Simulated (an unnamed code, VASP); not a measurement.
One calculation of TaN, two programs

```
CELL_PARAMETERS angstrom
0.00000 2.20673 2.20673
2.20673 0.00000 2.20673
2.20673 2.20673 0.00000
ATOMIC_POSITIONS crystal
Ta 0.50000 0.50000 0.50000
N 0.00000 0.00000 0.00000
```

Alike in both runs: task single point; functional PBEsol; k mesh 20 × 20 × 20; occupations gaussian, width 0.15 eV; no spin polarisation.

```csv
,VASP,unnamed code
version,VASP 6.6.1,unnamed code
potentials or method,"VASP PAW PBE potentials, release 64 (Ta_pv, N)","scalar-relativistic, plane waves, PAW"
plane-wave cutoff (eV),520,520
valence electrons in the cell,16,18
```

|  | VASP | unnamed code | unnamed code less VASP |
| --- | --- | --- | --- |
| gap on the k mesh at the Fermi level (eV) | none | none | - |
| pressure (GPa) | -7.8 | -9.0 | -1.12 |

VASP's potentials were made for PBE, not for PBEsol, and the unnamed code warns of the same on its side. A gap of «none» marks a metal or a gap that the smearing closes. VASP's potentials hold 16 valence electrons a cell and the unnamed code's 18, so a difference there can come from the potentials and not from the codes.

Spin-orbit coupling is off throughout.

Time and hardware:

|  | VASP | unnamed code |
| --- | --- | --- |
| wall time | not given | 2.6 s |
| run on | 1 core | 1 thread |
| processor | Intel Xeon 6975P-C (Granite Rapids) | AMD EPYC 9R45 (Zen 5) |
| launch command | `mpirun -np 1 vasp_std > vasp.out` | `dft run input.yaml --threads 1 --pin off --max-ram 2048MiB --backend cpu --events-out ev --progress --plain --runs-dir out` |

Each run was timed once on a host shared with other jobs, which can slow it. A time includes anything else that the run computed. The unnamed code was a development build. These times show the scale of the cost.
